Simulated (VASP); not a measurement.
Runs of VASP 6.6.1 on Cs. The structure is that of space group P6_3/mmc (No. 194), or close to it. The cells are those of the table. This isn't the form of Cs at room conditions, which is bcc.

| cell | gap on the mesh (eV) | pressure (GPa) |
| --- | --- | --- |
| a = 4.500, b = 4.500, c = 14.624 Å, angles 90.0, 90.0, 120.0°, 4 atoms | none | 2.9 |
| a = 5.202, b = 5.202, c = 16.907 Å, angles 90.0, 90.0, 120.0°, 4 atoms | none | 0.4 |
| a = 4.757, b = 4.757, c = 15.461 Å, angles 90.0, 90.0, 120.0°, 4 atoms | none | (a) |
| a = 4.046, b = 4.046, c = 13.151 Å, angles 90.0, 90.0, 120.0°, 4 atoms | none | 5.8 |

Alike in all rows: task single point; level PBE; potentials or basis VASP PAW PBE potentials, release 64 (Cs_sv); no spin polarisation; k mesh 7 × 7 × 2; cutoff (eV) 520; smearing fermi-dirac 0.05 eV.

Q: Estimate the missing entries.

A: (a) 1.7.

Caveats: spin-orbit coupling is left out, which moves the levels of the heavy elements; the cell stands under pressure (at least some runs).

A k mesh can miss the band edges, and the runs leave out spin-orbit coupling on Cs.

A gap of «none» marks levels without a gap at the run's occupations.

Timing: 4 timed runs behind this (PBE single point; inputs of 4 atoms) took 36 to 79 s of wall time each, on one MPI rank of Intel Xeon 6975P-C (Granite Rapids). Launch command: `mpirun -np 1 vasp_std > vasp.out`. The hosts were shared with other jobs.
